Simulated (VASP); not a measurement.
# HfO2 in VASP: single point with PBE+D3(BJ)

Aim: the single point of HfO2 with PBE+D3(BJ).

All numbers are computed with VASP 6.6.1; they aren't measurements. Logs are shortened: lines on timing, memory, paths and dates and some standing lists are left out, and cuts for length are marked.

## (1) The cell of the first run

The cell holds a slab with vacuum, 36 atoms: a = 7.174 Å, b = 7.174 Å, c = 25.999 Å, α = 90.00°, β = 90.00°, γ = 120.00°.

## (2) Single point, PBE+D3(BJ)

The input, INCAR:

```
SYSTEM = HfO2
PREC = Accurate ; ENCUT = 520
EDIFF = 1E-6 ; ISMEAR = 0
SIGMA = 0.05 ; LREAL = Auto
LASPH = .True. ; NELM = 60
ALGO = Normal ; ISIF = 2
LWAVE = .False. ; LCHARG = .False.
LDIPOL = .True. ; IDIPOL = 3
DIPOL = 0.5 0.5 0.449 ; GGA = PE
IVDW = 12 ; NBANDS = 156
KPAR = 2 ; NCORE = 2
```

The input, KPOINTS:

```
Automatic mesh
0
Gamma
  3 3 1
  0 0 0
```

The input, POSCAR:

```
HfO2
1.0
    7.1741418983      0.0000000000      0.0000000000
   -3.5870709491      6.2129891342      0.0000000000
    0.0000000000      0.0000000000     25.9992779138
O Hf
24 12
Direct
    0.5000000000      0.5000000000      0.3077008533
    0.5000000000      0.0000000000      0.3077008533
    0.0000000000      0.5000000000      0.3077008533
    0.0000000000      0.0000000000      0.3077008533
    0.6666666667      0.3333333333      0.3640260939
    0.6666666667      0.8333333333      0.3640260939
    0.1666666667      0.3333333333      0.3640260939
    0.1666666667      0.8333333333      0.3640260939
    0.8333333333      0.6666666667      0.4203513345
    0.8333333333      0.1666666667      0.4203513345
    0.3333333333      0.6666666667      0.4203513345
    0.3333333333      0.1666666667      0.4203513345
    0.0098615308      0.5062402500      0.4791773936
   -0.0049217280     -0.0048263094      0.4742375661
    0.4983968015      0.5090885846      0.4779119755
    0.4978033702     -0.0090837466      0.4766760622
    0.1723917676      0.8575322157      0.5335770754
    0.1632843198      0.3102757556      0.5331233079
    0.6802834289      0.8473055992      0.5350761845
    0.6579984681      0.3272175113      0.5267232657
    0.3271732007      0.6603349468      0.5871357343
    0.3742561870      0.1903665390      0.5966312155
    0.8285205971      0.6468397940      0.5884131950
    0.8246396360      0.1920475458      0.5930041443
    0.3333333333      0.1666666667      0.3358634736
    0.3333333333      0.6666666667      0.3358634736
    0.8333333333      0.1666666667      0.3358634736
    0.8333333333      0.6666666667      0.3358634736
    0.6671944863      0.3336433995      0.4471098311
    0.6671589803      0.8341479580      0.4480599766
    0.1664342753      0.3315132072      0.4491349505
    0.1674325751      0.8350214469      0.4485380005
   -0.0000157240      0.4999783652      0.5608028558
   -0.0068753198     -0.0094570709      0.5616925899
    0.5011611231      0.4965454113      0.5600552548
    0.5057220256      0.0117350323      0.5594317983
```

Potentials or basis: VASP PAW PBE potentials, release 64 (O, Hf_pv).

Run with:

```sh
> cat potpaw_PBE.64/O/POTCAR potpaw_PBE.64/Hf_pv/POTCAR > POTCAR
> mpirun -np 4 vasp_std > vasp.out
```

OUTCAR:

```text
SYSTEM = HfO2
   PREC = Accurate
   ENCUT = 520
   EDIFF = 1E-6
   ISMEAR = 0
   LREAL = Auto
   LASPH = .True.
   NELM = 60
   ISIF = 2
   GGA = PE
   IVDW = 12
 IVDW          = 12

 ion  position               nearest neighbor table
   1  0.500  0.500  0.308-  25 2.20  28 2.20  26 2.20
   2  0.500  0.000  0.308-  26 2.20  27 2.20  25 2.20
   3  0.000  0.500  0.308-  27 2.20  26 2.20  28 2.20
   4  0.000  0.000  0.308-  28 2.20  25 2.20  27 2.20
   5  0.667  0.333  0.364-  29 2.16  27 2.20  28 2.20  25 2.20
   6  0.667  0.833  0.364-  30 2.18  28 2.20  27 2.20  26 2.20
   7  0.167  0.333  0.364-  25 2.20  26 2.20  27 2.20  31 2.21
   8  0.167  0.833  0.364-  26 2.20  25 2.20  28 2.20  32 2.20
   9  0.833  0.667  0.420-  29 2.18  30 2.19  28 2.20  32 2.20
  10  0.833  0.167  0.420-  29 2.18  30 2.19  27 2.20  31 2.20
[... 24 lines left out ...]
  30  0.667  0.834  0.448-  14 2.15  16 2.16  15 2.16   6 2.18  10 2.19   9 2.19  11 2.20  19 2.26
                            27 3.57  31 3.58  28 3.58  26 3.58  36 3.58  34 3.58  29 3.58  32 3.59
  31  0.166  0.332  0.449-  18 2.19  14 2.19  12 2.19  15 2.20  10 2.20  13 2.20  11 2.21   7 2.21
                            35 3.56  32 3.57  33 3.57  30 3.58  29 3.59  29 3.59  25 3.59  30 3.60
  32  0.167  0.835  0.449-  14 2.17  16 2.18  12 2.19  13 2.19   8 2.20   9 2.20  11 2.20  17 2.22
                            31 3.57  36 3.57  29 3.58  25 3.58  33 3.59  30 3.59  34 3.59  30 3.59
  33  1.000  0.500  0.561-  24 2.09  23 2.11  13 2.12  21 2.15  20 2.30  18 2.31  17 2.33  36 3.52
                            34 3.54  35 3.57  31 3.57  32 3.59  29 3.61  35 3.61  34 3.63  36 3.65
  34  0.993  0.991  0.562-  19 2.07  17 2.08  18 2.12  23 2.25  14 2.27  24 2.44  22 2.54  35 3.54
                            33 3.54  36 3.58  30 3.58  32 3.59  36 3.60  31 3.61  33 3.63  35 3.64
  35  0.501  0.497  0.560-  22 2.14  15 2.14  23 2.17  20 2.20  21 2.21  18 2.22  19 2.27  36 3.49
                            34 3.54  31 3.56  33 3.57  29 3.58  30 3.59  33 3.61  34 3.64  36 3.68
  36  0.506  0.012  0.559-  20 2.14  16 2.16  22 2.16  24 2.17  17 2.18  19 2.20  21 2.30  35 3.49
                            33 3.52  29 3.54  32 3.57  34 3.58  30 3.58  34 3.60  33 3.65  35 3.68

  LATTYP: Found a hexagonal cell.
 ALAT       =     7.1741418983
 C/A-ratio  =     3.6240261598

  Lattice vectors:

 A1 = (   7.1741418983,   0.0000000000,   0.0000000000)
 A2 = (  -3.5870709491,   6.2129891342,   0.0000000000)
 A3 = (   0.0000000000,   0.0000000000,  25.9992779138)

Analysis of symmetry for initial positions (statically):
=====================================================================
 Subroutine PRICEL returns:
 Original cell was already a primitive cell.

 Routine SETGRP: Setting up the symmetry group for a
 hexagonal supercell.

 Subroutine GETGRP returns: Found  1 space group operations
 (whereof  1 operations were pure point group operations)
 out of a pool of 24 trial point group operations.

The static configuration has the point symmetry C_1 .

Analysis of symmetry for dynamics (positions and initial velocities):
=====================================================================
[... 182 lines left out ...]
   LORBIT       =      0    0 simple, 1 ext, 2 COOP (PROOUT), +10 PAW based schemes
   GGA     = PE    functional components
   LHFCALC =     F    Hartree Fock is set to
   AEXX    =    0.0000 exact exchange contribution
   IVDW    =    12    specifies the selected vdW correction
   LEPSILON=     F    determine dielectric tensor
   LRPA    =     F    only Hartree local field effects (RPA)
 non-spin polarized calculation
 Gauss-broadening in eV      SIGMA  =   0.05
  energy-cutoff  :      520.00
  volume of cell :     1158.86
 maximum number of plane-waves:     31203
 NGX is ok and might be reduce to    54
   NGX = 27   NGY = 27   NGZ = 97

 number of electron     264.0000011 magnetization

 dipolmoment           0.000000      0.000000      0.147050 electrons x Angstroem

 Free energy of the ion-electron system (eV)
  ---------------------------------------------------
  ext. energy  EPLUGINS =         0.00000000
  ---------------------------------------------------
  free energy    TOTEN  =      -357.70831350 eV

  energy without entropy =     -357.70831350  energy(sigma->0) =     -357.70831350

 E-fermi :  -2.5001     XC(G=0):  -4.5905

 val. band max:       -2.8272826869   @ k =   0.0000   0.0000   0.0000
 cond. band min:       1.1262393616   @ k =   0.0000   0.0000   0.0000
 fundamental gap:      3.9535220485
 Fermi energy:        -2.5001172599

 k-point     1 :       0.0000    0.0000    0.0000
  band No.  band energies     occupation
      1     -33.1868      2.00000
      2     -33.1280      2.00000
      3     -33.1037      2.00000
      4     -33.0925      2.00000
      5     -33.0453      2.00000
      6     -33.0333      2.00000
[... 724 lines left out ...]
    143       1.7807      0.00000
    144       1.8321      0.00000
 [bands above 144 left out]

------------------------ aborting loop because EDIFF is reached ----------------------------------------

 vacuum level on the upper side and lower side of the slab       (xc-potential included)         0.145        -0.437

 Edisp (eV)   -6.34412

 E8    (eV) :    -2.8420

  FORCE on cell =-STRESS in cart. coord.  units (eV):
  Direction    XX          YY          ZZ          XY          YZ          ZX
  --------------------------------------------------------------------------------------
  -------------------------------------------------------------------------------------
  Total     -35.58570   -37.62479    -9.14346     0.48620    -0.01357    -0.03207
  in kB     -49.19877   -52.01791   -12.64122     0.67220    -0.01875    -0.04433
  external pressure =      -37.95 kB  Pullay stress =        0.00 kB

 VOLUME and BASIS-vectors are now :
 -----------------------------------------------------------------------------
  energy-cutoff  :      520.00
  volume of cell :     1158.86
      direct lattice vectors                 reciprocal lattice vectors
     7.174141898  0.000000000  0.000000000     0.139389493  0.080476561  0.000000000
    -3.587070949  6.212989134  0.000000000     0.000000000  0.160953122  0.000000000
     0.000000000  0.000000000 25.999277914     0.000000000  0.000000000  0.038462607

 POSITION                                       TOTAL-FORCE (eV/Angst)
 -----------------------------------------------------------------------------------
      1.79354      3.10649      8.00000         0.033312      0.002779     -0.587972
      3.58707      0.00000      8.00000         0.008294      0.021138     -0.588728
     -1.79354      3.10649      8.00000        -0.033034     -0.006694     -0.585865
      0.00000      0.00000      8.00000        -0.008093     -0.017058     -0.605702
      3.58707      2.07100      9.46442        -0.026204     -0.036162     -0.045455
      1.79354      5.17749      9.46442         0.059682      0.056811      0.393308
[... 28 lines left out ...]
      1.81426      3.08503     14.56103        -0.199551     -0.680363      0.148953
      3.58603      0.07291     14.54482        -0.264129      0.404053      0.367565
 -----------------------------------------------------------------------------------
    total drift:                                0.002114      0.008767      0.029229

  FREE ENERGIE OF THE ION-ELECTRON SYSTEM (eV)
  ---------------------------------------------------
  free  energy   TOTEN  =      -364.0524295817 eV

  energy  without entropy=     -364.0524295817  energy(sigma->0) =     -364.05242958

 vacuum level on the upper side and lower side of the slab         3.813         3.220
```

Run time: 27 min. Hardware: 4 MPI ranks of AMD EPYC 7R43 (Zen 3), shared host; peak memory 0.74 GiB.

Results:

```
Free energy                : -364.0524 eV
Largest force              : 1.358 eV/Å
Band gap on the k mesh     : 3.95 eV
Dispersion energy per atom : -0.176 eV
```

Forces in eV/Å, atoms in the order of the input:
```
O    0.033  0.003 -0.588
O    0.008  0.021 -0.589
O   -0.033 -0.007 -0.586
O   -0.008 -0.017 -0.606
O   -0.026 -0.036 -0.045
O    0.060  0.057  0.393
O    0.027 -0.109  0.334
O   -0.060  0.088  0.362
O    0.170 -0.620 -0.486
O   -0.292  0.519 -0.343
O   -0.167 -0.225 -0.962
O    0.295  0.322 -0.145
O    0.022  0.019 -0.046
O    0.006 -0.021  0.409
O   -0.023  0.016 -0.074
O    0.000 -0.023 -0.104
O   -0.231 -0.058 -0.054
O   -0.072 -0.088 -0.098
O    0.243  0.024 -0.011
O    0.091  0.168 -0.090
O   -0.024  0.001 -0.156
O   -0.457 -0.193 -0.394
O   -0.078  0.645  0.344
O    0.588 -0.345 -0.147
Hf  -0.086  0.007  0.960
Hf  -0.042 -0.080  1.246
Hf   0.085  0.055  0.994
Hf   0.042  0.016  1.014
Hf  -0.014 -0.015  0.132
Hf  -0.151 -0.075  0.005
Hf   0.012  0.149  0.045
Hf   0.147 -0.058  0.004
Hf   0.275 -0.375  0.018
Hf   0.124  0.511 -1.252
Hf  -0.200 -0.680  0.149
Hf  -0.264  0.404  0.368
```

Levels at points of the mesh, in eV from the valence-band top:
| k point | band 130 | band 131 | band 132 | band 133 | band 134 | band 135 |
| --- | --- | --- | --- | --- | --- | --- |
| (0.00, 0.00, 0.00) | -0.34 | -0.26 | 0.00 | 3.95 | 3.96 | 3.99 |

Caveat: spin-orbit coupling is left out, which moves the levels of the heavy elements.
